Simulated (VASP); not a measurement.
# Li3GeN: relaxation of cell and atoms with PBE

Crystal: Li3GeN.

```
Li Ge N
1.0
     1.75000    1.01036    5.70000
    -1.75000    1.01036    5.70000
     0.00000   -2.02073    5.70000
Li Ge N
3 1 1
Direct
  0.62700 0.62700 0.62700
  0.38300 0.38300 0.38300
  0.15300 0.15300 0.15300
  0.89500 0.89500 0.89500
  0.00000 0.00000 0.00000
```

```yaml
Program: VASP 6.6.1
Task: relaxation of cell and atoms
Functional: PBE
Potentials_or_basis: VASP PAW PBE potentials, release 64 (Li_sv, Ge_d, N)
Cutoff: 600 eV
k_mesh: 5 × 5 × 5
Occupations: gaussian, width 0.2 eV
Spin: no spin polarisation
Dipole_correction: no
Further_INCAR_settings: ALGO = Normal; EDIFF = 1e-06; IBRION = 2; EDIFFG = -0.08; NSW = 36; ISIF = 3
```

The relaxed volume is 12.51 Å³/atom, the relaxed cell is a = 5.727 Å, b = 5.727 Å, c = 5.727 Å, α = 37.54°, β = 37.54°, γ = 37.54° and the space group after relaxing (to 0.1 Å) is R3m (No. 160). The energy gained by relaxing is 187.0 meV/atom. The ionic steps are 13 and the pressure after relaxing is 0.5 GPa. The largest force after relaxing is 0.029 eV/Å and the band gap on the k mesh is zero (bands 14 and 15 overlap by 2.91 eV).

Forces on the atoms (eV/Å):
```
Li   0.000  0.000 -0.029
Li   0.000  0.000 -0.009
Li   0.000  0.000 -0.003
Ge   0.000  0.000  0.022
N    0.000  0.000  0.018
```

Stress tensor (GPa, compression positive):
```
0.25 0.00 0.00
0.00 0.25 0.00
0.00 0.00 0.99
```

Step by step:
| step | energy change (eV) | largest force (eV/Å) | pressure (GPa) | volume (Å³) |
| --- | --- | --- | --- | --- |
| 1 | 0.0000 | 1.6671 | 7.76 | 60.47 |
| 2 | -0.2719 | 1.5301 | -1.50 | 65.74 |
| 3 | -0.2747 | 1.3449 | -0.86 | 65.16 |
| 4 | -0.5532 | 0.7499 | -2.30 | 67.45 |
| 5 | -0.6755 | 1.5547 | -3.14 | 71.14 |
| 6 | -0.8227 | 0.1731 | -4.26 | 70.27 |
| 7 | -0.8235 | 0.2317 | -4.30 | 70.20 |
| 8 | -0.9008 | 0.4560 | -0.61 | 65.16 |
| 9 | -0.9010 | 0.5073 | -0.23 | 64.83 |
| 10 | -0.9261 | 0.5132 | -0.06 | 62.77 |
| 11 | -0.9271 | 0.4170 | -0.14 | 63.10 |
| 12 | -0.9347 | 0.0894 | 0.58 | 62.43 |
| 13 | -0.9349 | 0.0290 | 0.50 | 62.53 |

Final structure:
```
CELL_PARAMETERS angstrom
1.84257 1.06381 5.31676
-1.84257 1.06381 5.31676
0.00000 -2.12761 5.31676
ATOMIC_POSITIONS crystal
Li 0.65393 0.65393 0.65393
Li 0.36472 0.36472 0.36472
Li 0.13290 0.13290 0.13290
Ge 0.89347 0.89347 0.89347
N 0.01298 0.01298 0.01298
```

Levels at points of the mesh, in eV from the Fermi level:
```tsv
k point	band 10	band 11	band 12	band 13	band 14	band 15	band 16	band 17	band 18
(0.00, 0.00, 0.00)	-8.94	-5.05	-2.85	-2.85	2.19	2.94	2.94	3.76	5.35
```

Run time: 4.3 min on 1 thread of Intel(R) Xeon(R) 6975P-C (Granite Rapids), on a shared host, peak memory 0.35 GiB.

Caveat: the k points lie up to 0.40 Å⁻¹ apart in the final cell, too coarse for converged energies and pressures of a metal; the cutoff is under 1.25 times the usual one of these potentials, so pressure, stress and relaxed cells hold a basis-set (Pulay) error.
